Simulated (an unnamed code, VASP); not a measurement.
# Two plane-wave programs on Ca4AlO

```
Ca Al O
1.0
    -3.44374    3.44374    2.69679
     3.44374   -3.44374    2.69679
     3.44374    3.44374   -2.69679
Ca Al O
4 1 1
Direct
  0.40414 0.90414 0.80827
  0.09586 0.59586 0.19173
  0.59586 0.40414 0.50000
  0.90414 0.09586 0.50000
  0.50000 0.50000 0.00000
  0.00000 0.00000 0.00000
```

Change from the starting cell: species swapped into the Hf4AlSi type (I422, No. 97).

Alike in both runs: task relaxation of cell and atoms; functional PBE; k mesh 4 × 4 × 4; occupations gaussian, width 0.1 eV; no spin polarisation.

```csv
,VASP,unnamed code
version,VASP 6.6.1,unnamed code
potentials or method,"VASP PAW PBE potentials, release 64 (Ca_sv, Al, O), cutoff 600 eV","scalar-relativistic, plane waves, PAW"
valence electrons in the cell,49,49
```

|  | VASP | unnamed code | unnamed code less VASP |
| --- | --- | --- | --- |
| gap on the k mesh at the Fermi level, each at its own relaxed structure (eV) | none | none | - |
| relaxed volume (Å³/atom) | 27.49 | 27.60 | +0.108 |
| relaxed cell length with the largest relative difference (Å) | 5.985 | 5.992 | +0.0075 |

A gap of «none» marks a metal or a gap that the smearing closes.

The k mesh is coarse, so the values compare programs but aren't converged. Noted on VASP's run: the volume moved by over 15 %.

Cost of the runs:

|  | VASP | unnamed code |
| --- | --- | --- |
| wall time | not given | 117 s |
| run on | 1 core | 1 thread |
| processor | AMD EPYC 7R43 (Zen 3) | Intel Xeon at 2.5 GHz (Skylake/Cascade Lake) |
| launch command | `mpirun -np 1 vasp_std > vasp.out` | `dft run input.yaml --threads 1 --pin off --max-ram 2560MiB --backend cpu --events-out ev --progress --plain --runs-dir out` |

Each run was timed once on a shared host, so it is rough. The unnamed code's time covers its whole relaxation, of 10 steps. The unnamed code was a development build.
